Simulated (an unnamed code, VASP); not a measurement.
Two plane-wave programs on CsRe3

File INCAR:

```
PREC = Accurate ; ENCUT = 520
EDIFF = 1E-7 ; ISMEAR = 0
SIGMA = 0.1 ; LREAL = F
LASPH = T ; NELM = 100
ALGO = Normal ; ISIF = 2
LWAVE = F ; LCHARG = F
GGA = PE ; NBANDS = 23
```

File KPOINTS:

```
regular mesh
0
Gamma
  4 4 4
```

The input POSCAR:

```
CsRe3
1.0
    4.4056835171      0.0000000000      0.0000000000
    0.0000000000      4.4056835171      0.0000000000
    0.0000000000      0.0000000000      4.3603992397
Cs Re
1 3
Direct
    0.0000000000      0.0000000000      0.0000000000
    0.0000000000      0.5000000000      0.5000000000
    0.5000000000      0.0000000000      0.5000000000
    0.5000000000      0.5000000000      0.0000000000
```

Input for the unnamed code:

```yaml
crystal:
  lattice:
    - [4.4056835171, 0.0, 0.0]
    - [0.0, 4.4056835171, 0.0]
    - [0.0, 0.0, 4.3603992397]
  atoms:
    - { symbol: Cs, position: [0.0, 0.0, 0.0] }
    - { symbol: Re, position: [0.0, 0.5, 0.5] }
    - { symbol: Re, position: [0.5, 0.0, 0.5] }
    - { symbol: Re, position: [0.5, 0.5, 0.0] }
basis:
  ecutwfc: 420
kpoints:
  mp_grid: { grid: [4, 4, 4] }
hamiltonian:
  xc: pbe
scf:
  occupations: { method: gaussian, width: 0.1 }
  lower_state_search: "off"
output:
  forces: true
  stress: true
  eigenvalues: true
```

Alike in both runs: task single point; functional PBE; k mesh 4 × 4 × 4; occupations gaussian, width 0.1 eV; no spin polarisation.

```csv
,VASP,unnamed code
version,VASP 6.6.1,unnamed code
potentials or method,"VASP PAW PBE potentials, release 64 (Cs_sv, Re)","scalar-relativistic, plane waves, PAW"
plane-wave cutoff (eV),520,420
valence electrons in the cell,30,54
```

```csv
,VASP,unnamed code,unnamed code less VASP
gap on the k mesh at the Fermi level (eV),none,none,-
pressure (GPa),-17.2,-18.0,-0.81
"traceless stress, the component that is largest in VASP (GPa)",-0.75,-0.77,-0.026
```

A gap of «none» marks a metal or a gap that the smearing closes. VASP's potentials hold 30 valence electrons a cell and the unnamed code's 54, so a difference there can come from the potentials and not from the codes.

The k mesh is coarse, so the values compare programs but aren't converged. Neither program's run includes spin-orbit coupling.

Cost of the runs:

|  | unnamed code | VASP |
| --- | --- | --- |
| wall time | 1.6 s | not given |
| run on | 1 thread | 1 core |
| processor | Intel Xeon 6975P-C (Granite Rapids) | Intel Xeon 8259CL |
| launch command | `dft run input.yaml --threads 1 --pin off --max-ram 2560MiB --backend cpu --events-out ev --progress --plain --runs-dir out` | `mpirun -np 1 vasp_std > vasp.out` |

Each run was timed once on a host shared with other jobs, which can slow it. A time includes anything else that the run computed. The unnamed code was a development build. These times show the scale of the cost.
